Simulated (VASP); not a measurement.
# Al2Cu (I4/mcm) in VASP: single point with PBEsol

Aim: the single point of Al2Cu with PBEsol.

Program: VASP 6.6.1. These are calculated values, not measurements. Logs are shortened: lines on timing, memory, paths and dates and some standing lists are left out, and cuts for length are marked.

### Step 1. The cell of the first run

Symmetry: I4/mcm, No. 140, tetragonal system. Conventional cell: a = 5.992 Å, b = 5.992 Å, c = 4.829 Å, α = 90.00°, β = 90.00°, γ = 90.00°. Al (site symmetry m2m) has 4 Cu at 2.56 Å and 11 Al at 2.70 to 3.19 Å within 3.4 Å. Within 3.2 Å of Cu (site symmetry 422) lie 2 Cu at 2.41 Å and 8 Al at 2.56 Å.

### Step 2. Single point, PBEsol

INCAR

```
PREC = Accurate
ENCUT = 600
EDIFF = 1E-6
ISMEAR = 0
SIGMA = 0.1
LREAL = F
LASPH = T
NELM = 120
ALGO = Normal
ISIF = 2
LWAVE = F
LCHARG = F
GGA = PS
NBANDS = 26
GGA_COMPAT = F
```

KPOINTS

```
Automatic mesh
0
Gamma
  4 4 4
```

POSCAR

```
Al2Cu
1.0
   -2.9961666531      2.9961666531      2.4142997882
    2.9961666531     -2.9961666531      2.4142997882
    2.9961666531      2.9961666531     -2.4142997882
Al Cu
4 2
Direct
    0.3406588573      0.1593411427      0.5000000000
    0.1593411427      0.6593411427      0.8186822855
    0.8406588573      0.3406588573      0.1813177145
    0.6593411427      0.8406588573      0.5000000000
    0.7500000000      0.7500000000      0.0000000000
    0.2500000000      0.2500000000      0.0000000000
```

Potentials or basis: VASP PAW PBE potentials, release 64 (Al, Cu).

Launch:

```
> cat potpaw_PBE.64/Al/POTCAR potpaw_PBE.64/Cu/POTCAR > POTCAR
> mpirun -np 1 vasp_std > vasp.out
```

OUTCAR:

```text
PREC = Accurate
   ENCUT = 600
   EDIFF = 1E-6
   ISMEAR = 0
   LREAL = F
   LASPH = T
   NELM = 120
   ISIF = 2
   GGA = PS

 ion  position               nearest neighbor table
   1  0.341  0.159  0.500-   5 2.56   6 2.56   6 2.56   5 2.56   4 2.70   4 2.86   4 2.86   2 3.08
                             3 3.08   2 3.08   3 3.08   2 3.19   3 3.19   3 3.19   2 3.19
   2  0.159  0.659  0.819-   5 2.56   6 2.56   5 2.56   6 2.56   3 2.70   3 2.86   3 2.86   1 3.08
                             4 3.08   4 3.08   1 3.08   1 3.19   4 3.19   1 3.19   4 3.19
   3  0.841  0.341  0.181-   5 2.56   6 2.56   5 2.56   6 2.56   2 2.70   2 2.86   2 2.86   1 3.08
                             4 3.08   4 3.08   1 3.08   1 3.19   4 3.19   4 3.19   1 3.19
   4  0.659  0.841  0.500-   6 2.56   5 2.56   5 2.56   6 2.56   1 2.70   1 2.86   1 2.86   2 3.08
                             3 3.08   2 3.08   3 3.08   2 3.19   3 3.19   2 3.19   3 3.19
   5  0.750  0.750  0.000-   6 2.41   6 2.41   2 2.56   3 2.56   2 2.56   3 2.56   4 2.56   1 2.56
                             4 2.56   1 2.56
   6  0.250  0.250  0.000-   5 2.41   5 2.41   2 2.56   3 2.56   2 2.56   3 2.56   1 2.56   1 2.56
                             4 2.56   4 2.56

  LATTYP: Found a body centered tetragonal cell.
 ALAT       =     5.9923333062
 C/A-ratio  =     0.8057962282

  Lattice vectors:

 A1 = (  -2.9961666531,   2.9961666531,   2.4142997882)
 A2 = (   2.9961666531,  -2.9961666531,   2.4142997882)
 A3 = (   2.9961666531,   2.9961666531,  -2.4142997882)

Analysis of symmetry for initial positions (statically):
=====================================================================
 Subroutine PRICEL returns:
 Original cell was already a primitive cell.

 Routine SETGRP: Setting up the symmetry group for a
 body centered tetragonal supercell.

 Subroutine GETGRP returns: Found 16 space group operations
 (whereof  8 operations were pure point group operations)
 out of a pool of 16 trial point group operations.

The static configuration has the point symmetry C_4h.
 The point group associated with its full space group is D_4h.

Analysis of symmetry for dynamics (positions and initial velocities):
=====================================================================
 Subroutine PRICEL returns:
 Original cell was already a primitive cell.

 Routine SETGRP: Setting up the symmetry group for a
 body centered tetragonal supercell.

 Subroutine GETGRP returns: Found 16 space group operations
 (whereof  8 operations were pure point group operations)
 out of a pool of 16 trial point group operations.

The dynamic configuration has the point symmetry C_4h.
 The point group associated with its full space group is D_4h.

 Subroutine INISYM returns: Found 16 space group operations
 (whereof  8 operations are pure point group operations),
 and found     1 'primitive' translations

----------------------------------------------------------------------------------------

                                     Primitive cell

  volume of cell :      86.6928

  direct lattice vectors                    reciprocal lattice vectors
    -2.996166653  2.996166653  2.414299788     0.000000000  0.166879903  0.207099384
     2.996166653 -2.996166653  2.414299788     0.166879903  0.000000000  0.207099384
     2.996166653  2.996166653 -2.414299788     0.166879903  0.166879903  0.000000000

  length of vectors
     4.876768673  4.876768673  4.876768673     0.265968150  0.265968150  0.236003822

  position of ions in fractional coordinates (direct lattice)
     0.340658857  0.159341143  0.500000000
     0.159341143  0.659341143  0.818682286
     0.840658857  0.340658857  0.181317714
     0.659341143  0.840658857  0.500000000
     0.750000000  0.750000000  0.000000000
     0.250000000  0.250000000  0.000000000

  ion indices of the primitive-cell ions
   primitive index   ion index
                 1           1
                 2           2
                 3           3
                 4           4
                 5           5
                 6           6

----------------------------------------------------------------------------------------

 KPOINTS: Automatic mesh

Automatic generation of k-mesh.
 Grid dimensions read from file:
 generate k-points for:    4    4    4

 Generating k-lattice:

  Cartesian coordinates                     Fractional coordinates (reciprocal lattice)
     0.000000000  0.041719976  0.051774846     0.250000000  0.000000000  0.000000000
     0.041719976  0.000000000  0.051774846     0.000000000  0.250000000  0.000000000
     0.041719976  0.041719976  0.000000000     0.000000000  0.000000000  0.250000000

  Length of vectors
     0.066492038  0.066492038  0.059000955

  Shift w.r.t. Gamma in fractional coordinates (k-lattice)
     0.000000000  0.000000000  0.000000000

 Subroutine IBZKPT returns following result:
 ===========================================

 Found     13 irreducible k-points:

 Following reciprocal coordinates:
            Coordinates               Weight
  0.000000  0.000000  0.000000      1.000000
  0.250000 -0.000000  0.000000      8.000000
  0.500000 -0.000000  0.000000      4.000000
  0.250000  0.250000  0.000000      8.000000
  0.500000  0.250000  0.000000     16.000000
 -0.250000  0.250000  0.000000      4.000000
  0.500000  0.500000  0.000000      2.000000
  0.250000  0.250000  0.250000      2.000000
 -0.250000  0.250000  0.250000      4.000000
  0.500000  0.500000  0.250000      4.000000
 -0.250000  0.500000  0.250000      8.000000
 -0.250000 -0.250000  0.250000      2.000000
  0.500000  0.500000  0.500000      1.000000
   k-points           NKPTS =     13   k-points in BZ     NKDIM =     13   number of bands    NBANDS=     26
   number of dos      NEDOS =    301   number of ions     NIONS =      6
   total plane-waves  NPLWV =  64000
   dimension x,y,z NGX =    40 NGY =   40 NGZ =   40
   dimension x,y,z NGXF=    80 NGYF=   80 NGZF=   80
   ions per type =               4   2
   NGX,Y,Z   is equivalent  to a cutoff of  13.64, 13.64, 13.64 a.u.
   NGXF,Y,Z  is equivalent  to a cutoff of  27.27, 27.27, 27.27 a.u.
 SYSTEM =  unknown system
   PREC   = accura    normal or accurate (medium, high low for compatibility)
   ISTART =      0    job   : 0-new  1-cont  2-samecut
   ICHARG =      2    charge: 1-file 2-atom 10-const
   ISPIN  =      1    spin polarized calculation?
   LNONCOLLINEAR =      F non collinear calculations
   LSORBIT =      F    spin-orbit coupling
   LASPH  =      T    aspherical Exc in radial PAW
   ENCUT  =  600.0 eV  44.10 Ry    6.64 a.u.   9.74  9.74  9.74*2*pi/ulx,y,z
   NELM   =    120;   NELMIN=  2; NELMDL= -5     # of ELM steps
   EDIFF  = 0.1E-05   stopping-criterion for ELM
   LREAL  =      F    real-space projection
   EDIFFG = 0.1E-04   stopping-criterion for IOM
   NSW    =      0    number of steps for IOM
   IBRION =     -1    ionic relax: 0-MD 1-quasi-New 2-CG
   NFREE  =      0    steps in history (QN), initial steepest desc. (CG)
   ISIF   =      2    stress and relaxation
   ISYM   =      2    0-nonsym 1-usesym 2-fastsym
   POTIM  = 0.5000    time-step for ionic-motion
   TEBEG  =    0.0;   TEEND  =   0.0 temperature during run
   PSTRESS=    0.0 pullay stress
   NELECT =      34.0000    total number of electrons
   NUPDOWN=      -1.0000    fix difference up-down
   EMIN   =  10.00;   EMAX   =-10.00  energy-range for DOS
   EFERMI =   0.00;   METHOD = LEGACY
   ISMEAR =     0;   SIGMA  =   0.10  broadening in eV -4-tet -1-fermi 0-gaus
   EFERMI_NEDOS =   21; number of points for ismear=-14 and -15
   IALGO  =     38    algorithm
   IMIX   =      4    mixing-type and parameters
     AMIX     =   0.40;   BMIX     =  1.00
     AMIX_MAG =   1.60;   BMIX_MAG =  1.00
  volume/ion in A,a.u.               =      14.45        97.51
  Fermi-wavevector in a.u.,A,eV,Ry     =   1.198322  2.264500 19.537625  1.435975
  Thomas-Fermi vector in A             =   2.334214
   LORBIT       =      0    0 simple, 1 ext, 2 COOP (PROOUT), +10 PAW based schemes
   GGA     = PS    functional components
   LHFCALC =     F    Hartree Fock is set to
   AEXX    =    0.0000 exact exchange contribution
   IVDW    =     0    specifies the selected vdW correction
   LEPSILON=     F    determine dielectric tensor
   LRPA    =     F    only Hartree local field effects (RPA)
 non-spin polarized calculation
 Gauss-broadening in eV      SIGMA  =   0.10
  energy-cutoff  :      600.00
  volume of cell :       86.69
 maximum number of plane-waves:      2909
 NGX is ok and might be reduce to    40

 number of electron      33.9999999 magnetization

 Free energy of the ion-electron system (eV)
  ---------------------------------------------------
  ext. energy  EPLUGINS =         0.00000000
  ---------------------------------------------------
  free energy    TOTEN  =       -25.73819128 eV

  energy without entropy =      -25.72493752  energy(sigma->0) =      -25.73156440

 E-fermi :   8.3482     XC(G=0): -11.0793

 val. band max:        8.3452190271   @ k =  -0.2500   0.5000   0.2500
 cond. band min:       8.4544488198   @ k =  -0.2500  -0.2500   0.2500
 fundamental gap:      0.1092297927
 Fermi energy:         8.3482455042

 k-point     1 :       0.0000    0.0000    0.0000
  band No.  band energies     occupation
      1      -2.7408      2.00000
      2       2.7504      2.00000
      3       2.9333      2.00000
      4       2.9333      2.00000
      5       2.9438      2.00000
      6       3.8846      2.00000
[... 18 lines left out ...]
     25      13.5926      0.00000
     26      14.2018      0.00000

 k-point     2 :       0.2500   -0.0000    0.0000
  band No.  band energies     occupation
      1      -2.0772      2.00000
      2       2.4470      2.00000
      3       2.7185      2.00000
      4       2.9040      2.00000
      5       3.0801      2.00000
      6       3.7287      2.00000
[... 18 lines left out ...]
     25      14.3669      0.00000
[... 289 lines left out ...]
     25      15.4649      0.00000
     26      15.4649      0.00000

 k-point    13 :       0.5000    0.5000    0.5000
  band No.  band energies     occupation
      1       1.0912      2.00000
      2       1.1658      2.00000
      3       1.3123      2.00000
      4       1.3123      2.00000
      5       2.7593      2.00000
      6       3.2458      2.00000
[... 18 lines left out ...]
     25      16.1680      0.00000
     26      16.1680      0.00000

------------------------ aborting loop because EDIFF is reached ----------------------------------------

  FORCE on cell =-STRESS in cart. coord.  units (eV):
  Direction    XX          YY          ZZ          XY          YZ          ZX
  --------------------------------------------------------------------------------------
  -------------------------------------------------------------------------------------
  Total        1.1024472      1.1024472     -1.7365673      0.0000000     -0.0000000      0.0000000
  in kB       20.3744199     20.3744199    -32.0936474      0.0000000     -0.0000000      0.0000000
  external PRESSURE =       2.8850641 kB  Pullay stress =       0.0000000 kB

 VOLUME and BASIS-vectors are now :
 -----------------------------------------------------------------------------
  energy-cutoff  :      600.00
  volume of cell :       86.69
      direct lattice vectors                 reciprocal lattice vectors
    -2.996166653  2.996166653  2.414299788     0.000000000  0.166879903  0.207099384
     2.996166653 -2.996166653  2.414299788     0.166879903  0.000000000  0.207099384
     2.996166653  2.996166653 -2.414299788     0.166879903  0.166879903  0.000000000

 POSITION                                       TOTAL-FORCE (eV/Angst)
 -----------------------------------------------------------------------------------
      0.95483      2.04134      0.00000        -0.055616      0.055616      0.000000
      3.95099      0.95483     -0.00000        -0.055616     -0.055616     -0.000000
     -0.95483      2.04134      2.41430         0.055616      0.055616      0.000000
      2.04134      0.95483      2.41430         0.055616     -0.055616      0.000000
      0.00000      0.00000      3.62145         0.000000     -0.000000      0.000000
      0.00000      0.00000      1.20715        -0.000000      0.000000      0.000000
 -----------------------------------------------------------------------------------
    total drift:                               -0.000000     -0.000000      0.000000

  FREE ENERGIE OF THE ION-ELECTRON SYSTEM (eV)
  ---------------------------------------------------
  free  energy   TOTEN  =       -25.7381912810 eV

  energy  without entropy=      -25.7249375177  energy(sigma->0) =      -25.73156440
```

Run time: 70 s. Hardware: 1 thread of Intel Xeon 8481C, shared host; peak memory 0.24 GiB.

What came out:

- Free energy: -25.7382 eV
- Pressure: 0.3 GPa
- Largest force: 0.079 eV/Å
- Band gap on the k mesh: zero (bands 17 and 18 overlap by 3.48 eV)

Forces in eV/Å, atoms in the order of the input:
```
Al  -0.056  0.056  0.000
Al  -0.056 -0.056  0.000
Al   0.056  0.056  0.000
Al   0.056 -0.056  0.000
Cu   0.000  0.000  0.000
Cu   0.000  0.000  0.000
```

Stress tensor (GPa, compression positive):
```
 2.04  0.00  0.00
 0.00  2.04  0.00
 0.00  0.00 -3.21
```

Caveat: the k points lie up to 0.42 Å⁻¹ apart, too coarse for converged energies and pressures of a metal; the PAW data sets were made with another functional, which shifts forces and pressure a little.

The gap in the log of VASP goes by the Fermi energy; the results here count the filled bands.